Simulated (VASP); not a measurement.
Write the native input for VASP 6.6.1 that does the following.

```yaml
Task: single point
Functional: r2SCAN
Potentials_or_basis: VASP PAW PBE potentials, release 64 (Ti_sv, C)
Cutoff: 660 eV
k_mesh: 11 × 11 × 11
Occupations: fermi-dirac, width 0.1 eV
Spin: no spin polarisation
Dipole_correction: no
Further_INCAR_settings: ALGO = Normal; EDIFF = 1e-06; NBANDS = 15
```

The system is TiC.

```xyz
2
Lattice="0.0000 2.1736 2.1736 2.1736 0.0000 2.1736 2.1736 2.1736 0.0000" Properties=species:S:1:pos:R:3 pbc="T T T"
Ti    0.0000    0.0000    0.0000
C     2.1736    2.1736    2.1736
```

One way to write it, as run:

POSCAR

```
TiC
1.0
    0.0000000000      2.1736004168      2.1736004168
    2.1736004168      0.0000000000      2.1736004168
    2.1736004168      2.1736004168      0.0000000000
Ti C
1 1
Direct
    0.0000000000      0.0000000000      0.0000000000
    0.5000000000      0.5000000000      0.5000000000
```

INCAR.step1

```
SYSTEM = TiC
  ALGO = Normal
  EDIFF = 1E-5
  ENCUT = 660
  GGA = PE
  GGA_COMPAT = .FALSE.
  ISMEAR = -1
  LASPH = .TRUE.
  LCHARG = .FALSE.
  LREAL = .FALSE.
  LWAVE = .TRUE.
  NBANDS = 15
  NELM = 120
  PREC = Accurate
  SIGMA = 0.1
```

INCAR.step2

```
SYSTEM = TiC
  ALGO = Normal
  EDIFF = 1E-6
  ENCUT = 660
  GGA_COMPAT = .FALSE.
  ISIF = 2
  ISMEAR = -1
  ISTART = 1
  LASPH = .TRUE.
  LCHARG = .FALSE.
  LMIXTAU = .TRUE.
  LREAL = .FALSE.
  LWAVE = .FALSE.
  METAGGA = R2SCAN
  NBANDS = 15
  NELM = 120
  PREC = Accurate
  SIGMA = 0.1
```

KPOINTS

```
k-points
0
G
  11 11 11
  0 0 0
```

Potentials or basis: VASP PAW PBE potentials, release 64 (Ti_sv, C).

Run with:

```console
$ cat potpaw_PBE.64/Ti_sv/POTCAR potpaw_PBE.64/C/POTCAR > POTCAR
$ cp INCAR.step1 INCAR
$ mpirun -np 1 vasp_std > vasp.out
$ cp INCAR.step2 INCAR
$ mpirun -np 1 vasp_std > vasp.out
```

It gave:

The pressure is -2.7 GPa. The band gap on the k mesh is zero (bands 8 and 9 overlap by 1.32 eV).

Caveat: the PAW data sets were made with another functional, which shifts forces and pressure a little.

Run time: 2.3 min on 1 thread of Intel Xeon 8481C, with other jobs on the host, peak memory 0.18 GiB.
